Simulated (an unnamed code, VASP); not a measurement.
**Ti2AlN3: VASP beside the unnamed code**

```
Ti Al N
1.0
     4.83952    0.00000    0.00000
    -2.41976    4.19115    0.00000
     0.00000    0.00000    3.75926
Ti Al N
2 1 3
Direct
  0.66667 0.33333 0.00000
  0.33333 0.66667 0.00000
  0.00000 0.00000 0.00000
  0.50000 0.00000 0.50000
  0.50000 0.50000 0.50000
  0.00000 0.50000 0.50000
```

Change from the starting cell: species swapped into the GdAl3Pd2 type (P6/mmm, No. 191).

Alike in both runs: task relaxation of cell and atoms; functional PBE; k mesh 6 × 6 × 4; occupations gaussian, width 0.1 eV; collinear spin.

|  | VASP | unnamed code |
| --- | --- | --- |
| version | VASP 6.6.1 | unnamed code |
| potentials or method | VASP PAW PBE potentials, release 64 (Ti_sv, Al, N) | scalar-relativistic, plane waves, PAW |
| plane-wave cutoff (eV) | 600 | 420 |
| valence electrons in the cell | 42 | 42 |

The unnamed code gave:

| Property | Result |
| --- | --- |
| gap on the k mesh at the Fermi level, each at its own relaxed structure (eV) | none |
| net moment per atom (μB) | 0.00 |
| relaxed volume (Å³/atom) | 11.35 |
| relaxed length of the cell vector where the two differ most in proportion (Å) | 5.370 |

Estimate VASP's values.

gap on the k mesh at the Fermi level, each at its own relaxed structure (eV): none; net moment per atom (μB): 0.00; relaxed volume (Å³/atom): 11.39; relaxed length of the cell vector where the two differ most in proportion (Å): 5.377.

A gap of «none» marks a metal or a gap that the smearing closes. The unnamed code's warnings: seeded moment not kept.

The k mesh is coarse, so the values compare programs but aren't converged.

Run times:

|  | VASP | unnamed code |
| --- | --- | --- |
| wall time | not given | 99 s |
| run on | 1 core | 1 thread |
| processor | virtual AMD Turin | Arm Neoverse V1 |
| launch command | `mpirun -np 1 vasp_std > vasp.out` | `dft run input.yaml --threads 1 --pin off --max-ram 2560MiB --backend cpu --events-out ev --progress --plain --runs-dir out` |

Each time is that of a single run on a shared host, so it is rough. The unnamed code's time covers its whole relaxation, of 12 steps. The unnamed code was a development build. These times show the scale of the cost.
